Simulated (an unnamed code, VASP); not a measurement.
One calculation of CdPd, two programs

```
Cd Pd
1.0
     3.02760    0.00000    0.00000
     0.00000    3.02760    0.00000
     0.00000    0.00000    3.63100
Cd Pd
1 1
Direct
  0.00000 0.00000 0.00000
  0.50000 0.50000 0.50000
```

Alike in both runs: task relaxation of cell and atoms; functional PBEsol; k mesh 10 × 10 × 10; occupations fermi-dirac, width 0.05 eV; no spin polarisation.

```csv
,VASP,unnamed code
version,VASP 6.6.1,unnamed code
potentials or method,"VASP PAW PBE potentials, release 64 (Cd, Pd)","PAW with the unnamed code's default frozen-core files, scalar-relativistic"
plane-wave cutoff (eV),500,420
valence electrons in the cell,22,38
```

|  | VASP | unnamed code | unnamed code less VASP |
| --- | --- | --- | --- |
| relaxed volume (Å³/atom) | 16.58 | 16.47 | -0.108 |
| relaxed length of the cell vector where the two differ most in proportion (Å) | 3.697 | 3.681 | -0.0157 |

VASP's potentials were made for PBE, not for PBEsol. VASP's potentials hold 22 valence electrons a cell and the unnamed code's 38, so a difference there can come from the potentials and not from the codes.

Cost of the runs:

|  | VASP | unnamed code |
| --- | --- | --- |
| wall time | not given | 14 s |
| run on | 1 core | 1 thread |
| processor | Intel Xeon 8481C | Intel Xeon 6975P-C (Granite Rapids) |
| launch command | `mpirun -np 1 vasp_std > vasp.out` | `dft run input.yaml --threads 1 --pin off --max-ram 3072MiB --backend cpu --events-out ev --progress --plain --runs-dir out` |

Each time is that of a single run on a shared host, so it is rough. The unnamed code's time covers its whole relaxation, of 7 steps. The unnamed code was a development build. These times show the scale of the cost.
